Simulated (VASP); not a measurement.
# InGa2As3 (Imm2) in VASP: notebook, part 2 of 2

VASP 6.6.1.

## Step 4: Single point, r2SCAN (23.81 Å³/atom)

This run uses another cell than the first one, of 23.81 Å³/atom.

File POSCAR:

```
InGa2As3
1.0
   -2.0298426874      6.0994306880      2.8843229001
    2.0298426874     -6.0994306880      2.8843229001
    2.0298426874      6.0994306880     -2.8843229001
Ga As In
2 3 1
Direct
    0.6695360981      1.0005095567      0.6690265414
    0.3314830153      0.0005095567      0.3309734586
    0.4375258999      0.2626395094      0.1748863905
    0.0877531189      0.2626395094      0.8251136095
    0.7230737424      0.2230737424      0.5000000000
    0.0006281254      0.0006281254      0.0000000000
```

File INCAR.step1:

```
SYSTEM = InGa2As3
ALGO = Normal
EDIFF = 1E-4
ENCUT = 520
GGA = PE
ISMEAR = -1
LASPH = .TRUE.
LCHARG = .FALSE.
LREAL = .FALSE.
LWAVE = .TRUE.
NBANDS = 36
NELM = 60
PREC = Accurate
SIGMA = 0.02
```

File INCAR.step2:

```
SYSTEM = InGa2As3
ALGO = Normal
EDIFF = 1E-6
ENCUT = 520
ISIF = 2
ISMEAR = -1
ISTART = 1
LASPH = .TRUE.
LCHARG = .TRUE.
LELF = .TRUE.
LMIXTAU = .TRUE.
LREAL = .FALSE.
LVHAR = .TRUE.
LWAVE = .FALSE.
METAGGA = R2SCAN
NBANDS = 36
NELM = 60
PREC = Accurate
SIGMA = 0.02
```

File KPOINTS:

```
k-points
0
G
  6 6 6
  0 0 0
```

Potentials or basis: VASP PAW PBE potentials, release 64 (Ga_d, As, In_d).

Launch:

```sh
> cat potpaw_PBE.64/Ga_d/POTCAR potpaw_PBE.64/As/POTCAR potpaw_PBE.64/In_d/POTCAR > POTCAR
> cp INCAR.step1 INCAR
> mpirun -np 1 vasp_std > vasp.out
> cp INCAR.step2 INCAR
> mpirun -np 1 vasp_std > vasp.out
```

OUTCAR:

```text
SYSTEM = InGa2As3
   EDIFF = 1E-6
   ENCUT = 520
   ISIF = 2
   ISMEAR = -1
   ISTART = 1
   LASPH = .TRUE.
   LREAL = .FALSE.
   METAGGA = R2SCAN
   NELM = 60
   PREC = Accurate

 ion  position               nearest neighbor table
   1  0.670  0.001  0.669-   5 2.43   4 2.43   3 2.45   3 2.45
   2  0.331  0.001  0.331-   5 2.43   3 2.43   4 2.45   4 2.45
   3  0.438  0.263  0.175-   2 2.43   1 2.45   1 2.45   6 2.61
   4  0.088  0.263  0.825-   1 2.43   2 2.45   2 2.45   6 2.61
   5  0.723  0.223  0.500-   1 2.43   2 2.43   6 2.59   6 2.59
   6  0.001  0.001  0.000-   5 2.59   5 2.59   3 2.61   4 2.61

  LATTYP: Found a body centered orthorhombic cell.
 ALAT       =     4.0596853748
 B/A-ratio  =     1.4209588349
 C/A-ratio  =     3.0048785188

  Lattice vectors:

 A1 = (  -2.0298426874,   6.0994306880,  -2.8843229001)
 A2 = (   2.0298426874,   6.0994306880,   2.8843229001)
 A3 = (   2.0298426874,  -6.0994306880,  -2.8843229001)

Analysis of symmetry for initial positions (statically):
=====================================================================
 Subroutine PRICEL returns:
 Original cell was already a primitive cell.

 Routine SETGRP: Setting up the symmetry group for a
 body centered orthorhombic supercell.

 Subroutine GETGRP returns: Found  4 space group operations
 (whereof  4 operations were pure point group operations)
 out of a pool of  8 trial point group operations.

The static configuration has the point symmetry C_2v.

Analysis of symmetry for dynamics (positions and initial velocities):
=====================================================================
 Subroutine PRICEL returns:
 Original cell was already a primitive cell.

 Routine SETGRP: Setting up the symmetry group for a
 body centered orthorhombic supercell.

 Subroutine GETGRP returns: Found  4 space group operations
 (whereof  4 operations were pure point group operations)
 out of a pool of  8 trial point group operations.

The dynamic configuration has the point symmetry C_2v.

 Subroutine INISYM returns: Found  4 space group operations
 (whereof  4 operations are pure point group operations),
 and found     1 'primitive' translations

----------------------------------------------------------------------------------------

                                     Primitive cell

  volume of cell :     142.8419

  direct lattice vectors                    reciprocal lattice vectors
    -2.029842687  6.099430688  2.884322900     0.000000000  0.081974864  0.173350910
     2.029842687 -6.099430688  2.884322900     0.246324507  0.000000000  0.173350910
     2.029842687  6.099430688 -2.884322900     0.246324507  0.081974864  0.000000000

  length of vectors
     7.045752951  7.045752951  7.045752951     0.191756138  0.301208069  0.259606705

  position of ions in fractional coordinates (direct lattice)
     0.669536098  0.000509557  0.669026541
     0.331483015  0.000509557  0.330973459
     0.437525900  0.262639509  0.174886390
     0.087753119  0.262639509  0.825113610
     0.723073742  0.223073742  0.500000000
     0.000628125  0.000628125  0.000000000

  ion indices of the primitive-cell ions
   primitive index   ion index
[... 32 lines left out ...]

 Following reciprocal coordinates:
            Coordinates               Weight
  0.000000  0.000000  0.000000      1.000000
  0.166667  0.000000  0.000000      4.000000
  0.333333  0.000000 -0.000000      4.000000
  0.500000  0.000000 -0.000000      2.000000
  0.000000  0.166667 -0.000000      4.000000
  0.166667  0.166667 -0.000000      8.000000
[... 16 lines left out ...]
 -0.166667  0.166667  0.166667      2.000000
  0.166667  0.333333  0.166667      4.000000
 [... further k-points ...]
   k-points           NKPTS =     46   k-points in BZ     NKDIM =     46   number of bands    NBANDS=     36
   number of dos      NEDOS =    301   number of ions     NIONS =      6
   total plane-waves  NPLWV = 157464
   dimension x,y,z NGX =    54 NGY =   54 NGZ =   54
   dimension x,y,z NGXF=   108 NGYF=  108 NGZF=  108
   ions per type =               2   3   1
   NGX,Y,Z   is equivalent  to a cutoff of  12.74, 12.74, 12.74 a.u.
   NGXF,Y,Z  is equivalent  to a cutoff of  25.48, 25.48, 25.48 a.u.
 SYSTEM =  InGa2As3
   PREC   = accura    normal or accurate (medium, high low for compatibility)
   ISTART =      1    job   : 0-new  1-cont  2-samecut
   ICHARG =      0    charge: 1-file 2-atom 10-const
   ISPIN  =      1    spin polarized calculation?
   LNONCOLLINEAR =      F non collinear calculations
   LSORBIT =      F    spin-orbit coupling
   LASPH  =      T    aspherical Exc in radial PAW
   ENCUT  =  520.0 eV  38.22 Ry    6.18 a.u.  13.10 13.10 13.10*2*pi/ulx,y,z
   NELM   =     60;   NELMIN=  2; NELMDL=  0     # of ELM steps
   EDIFF  = 0.1E-05   stopping-criterion for ELM
   LREAL  =      F    real-space projection
   EDIFFG = 0.1E-04   stopping-criterion for IOM
   NSW    =      0    number of steps for IOM
   IBRION =     -1    ionic relax: 0-MD 1-quasi-New 2-CG
   NFREE  =      0    steps in history (QN), initial steepest desc. (CG)
   ISIF   =      2    stress and relaxation
   ISYM   =      2    0-nonsym 1-usesym 2-fastsym
   POTIM  = 0.5000    time-step for ionic-motion
   TEBEG  =    0.0;   TEEND  =   0.0 temperature during run
   PSTRESS=    0.0 pullay stress
   NELECT =      54.0000    total number of electrons
   NUPDOWN=      -1.0000    fix difference up-down
   EMIN   =  10.00;   EMAX   =-10.00  energy-range for DOS
   EFERMI =   0.00;   METHOD = LEGACY
   ISMEAR =    -1;   SIGMA  =   0.02  broadening in eV -4-tet -1-fermi 0-gaus
   EFERMI_NEDOS =   21; number of points for ismear=-14 and -15
   IALGO  =     38    algorithm
   IMIX   =      4    mixing-type and parameters
     AMIX     =   0.40;   BMIX     =  1.00
     AMIX_MAG =   1.60;   BMIX_MAG =  1.00
  volume/ion in A,a.u.               =      23.81       160.66
  Fermi-wavevector in a.u.,A,eV,Ry     =   1.183734  2.236933 19.064849  1.401227
  Thomas-Fermi vector in A             =   2.319963
   LORBIT       =      0    0 simple, 1 ext, 2 COOP (PROOUT), +10 PAW based schemes
   METAGGA = R2SCAN    functional components
   LHFCALC =     F    Hartree Fock is set to
   AEXX    =    0.0000 exact exchange contribution
   IVDW    =     0    specifies the selected vdW correction
   LEPSILON=     F    determine dielectric tensor
   LRPA    =     F    only Hartree local field effects (RPA)
 non-spin polarized calculation
  energy-cutoff  :      520.00
  volume of cell :      142.84
 maximum number of plane-waves:      3884
 NGX is ok and might be reduce to    54
   NGX = 27   NGY = 27   NGZ = 27

 number of electron      53.9999997 magnetization

 Free energy of the ion-electron system (eV)
  ---------------------------------------------------
  ext. energy  EPLUGINS =         0.00000000
  ---------------------------------------------------
  free energy    TOTEN  =       -92.05773320 eV

  energy without entropy =      -92.05773320  energy(sigma->0) =      -92.05773320

 E-fermi :   4.5163     XC(G=0): -10.1303

 val. band max:        4.1578050619   @ k =   0.0000   0.0000   0.0000
 cond. band min:       4.8678476106   @ k =   0.0000   0.0000   0.0000
 fundamental gap:      0.7100425487
 Fermi energy:         4.5163160715

 k-point     1 :       0.0000    0.0000    0.0000
  band No.  band energies     occupation
      1     -11.2493      2.00000
      2     -11.2363      2.00000
      3     -11.1537      2.00000
      4     -11.1494      2.00000
      5     -11.1436      2.00000
      6     -11.1212      2.00000
[... 925 lines left out ...]
     35       9.8390      0.00000
     36      10.5583      0.00000

 [... further k-points ...]

------------------------ aborting loop because EDIFF is reached ----------------------------------------

  FORCE on cell =-STRESS in cart. coord.  units (eV):
  Direction    XX          YY          ZZ          XY          YZ          ZX
  --------------------------------------------------------------------------------------
  -------------------------------------------------------------------------------------
  Total        1.9901235      1.9343307      1.9336451      0.0000000      0.0000000      0.0000000
  in kB       22.3221000     21.6963038     21.6886135      0.0000000      0.0000000      0.0000000
  external PRESSURE =      21.9023391 kB  Pullay stress =       0.0000000 kB

 VOLUME and BASIS-vectors are now :
 -----------------------------------------------------------------------------
  energy-cutoff  :      520.00
  volume of cell :      142.84
      direct lattice vectors                 reciprocal lattice vectors
    -2.029842687  6.099430688  2.884322900     0.000000000  0.081974864  0.173350910
     2.029842687 -6.099430688  2.884322900     0.246324507  0.000000000  0.173350910
     2.029842687  6.099430688 -2.884322900     0.246324507  0.081974864  0.000000000

 POSITION                                       TOTAL-FORCE (eV/Angst)
 -----------------------------------------------------------------------------------
      0.00000      8.16136      0.00294        -0.000000     -0.002999     -0.016956
     -0.00000      4.03750      0.00294        -0.000000      0.002999     -0.016956
      0.00000      2.13341      1.51507         0.000000      0.000895      0.018144
      2.02984      3.96602     -1.36925         0.000000     -0.000895      0.018144
      0.00000      6.09943      1.28683        -0.000000     -0.000000     -0.032380
      0.00000      0.00000      0.00362         0.000000     -0.000000      0.030004
 -----------------------------------------------------------------------------------
    total drift:                               -0.000019     -0.000076      0.001455

  FREE ENERGIE OF THE ION-ELECTRON SYSTEM (eV)
  ---------------------------------------------------
  free  energy   TOTEN  =       -92.0577331995 eV

  energy  without entropy=      -92.0577331993  energy(sigma->0) =      -92.05773320
```

It took 42 min on 1 thread of Oxide Virtual Turin-like, shared host; peak memory 0.55 GiB.

What came out:

* Free energy: -92.0577 eV
* Pressure: 2.2 GPa
* Largest force: 0.032 eV/Å
* Band gap on the k mesh: 0.71 eV

Forces in eV/Å, atoms in the order of the input:
```
Ga   0.000 -0.003 -0.017
Ga   0.000  0.003 -0.017
As   0.000  0.001  0.018
As   0.000 -0.001  0.018
As   0.000  0.000 -0.032
In   0.000  0.000  0.030
```

Levels at points of the mesh, in eV from the valence-band top:
| k point | band 23 | band 24 | band 25 | band 26 | band 27 | band 28 | band 29 | band 30 | band 31 | band 32 |
| --- | --- | --- | --- | --- | --- | --- | --- | --- | --- | --- |
| (0.00, 0.00, 0.00) | -2.28 | -1.79 | -0.10 | -0.08 | 0.00 | 0.71 | 2.15 | 2.96 | 4.06 | 4.09 |
| (0.50, 0.00, 0.00) | -1.85 | -1.81 | -1.66 | -1.17 | -0.90 | 1.29 | 2.52 | 3.02 | 3.82 | 4.14 |
| (0.00, 0.50, 0.00) | -3.69 | -2.53 | -2.50 | -1.21 | -1.18 | 1.31 | 3.67 | 3.93 | 4.47 | 4.70 |
| (0.50, 0.50, 0.00) | -3.22 | -2.78 | -2.75 | -2.07 | -2.03 | 1.67 | 2.00 | 3.50 | 3.90 | 4.06 |
| (0.50, 0.50, 0.50) | -2.79 | -2.28 | -1.88 | -0.77 | -0.32 | 1.60 | 1.98 | 2.49 | 3.32 | 4.33 |

Caveat: semilocal functionals underestimate gaps, and a narrow one can read as zero; the PAW data sets were made with another functional, which shifts forces and pressure a little; spin-orbit coupling is left out, which moves the levels of the heavy elements.

## Step 5: Overview

```csv
level,cell,gap on the mesh (eV),pressure (GPa),largest force (eV/Å)
PBE,"a = 7.355 Å, angles 146.5, 60.1, 131.7°, 6 atoms, atomic positions A",0.04,-2.7,0.05
r2SCAN,"a = 6.972 Å, angles 146.5, 60.1, 131.7°, 6 atoms, atomic positions B",0.93,4.8,0.07
r2SCAN,"a = 7.046 Å, angles 146.5, 60.1, 131.7°, 6 atoms, atomic positions B",0.71,2.2,0.03
```

Alike in all rows: task single point; potentials or basis VASP PAW PBE potentials, release 64 (Ga_d, As, In_d); no spin polarisation; k mesh 6 × 6 × 6; cutoff (eV) 520; smearing fermi-dirac 0.02 eV.

Caveats: spin-orbit coupling is left out, which moves the levels of the heavy elements; semilocal functionals underestimate gaps, and a narrow one can read as zero (at least some runs); the PAW data sets were made with another functional, which shifts forces and pressure a little (at least some runs); the cell stands under pressure (at least some runs).

Total energies depend on the potentials used, so only differences within one code and one set of settings carry meaning.
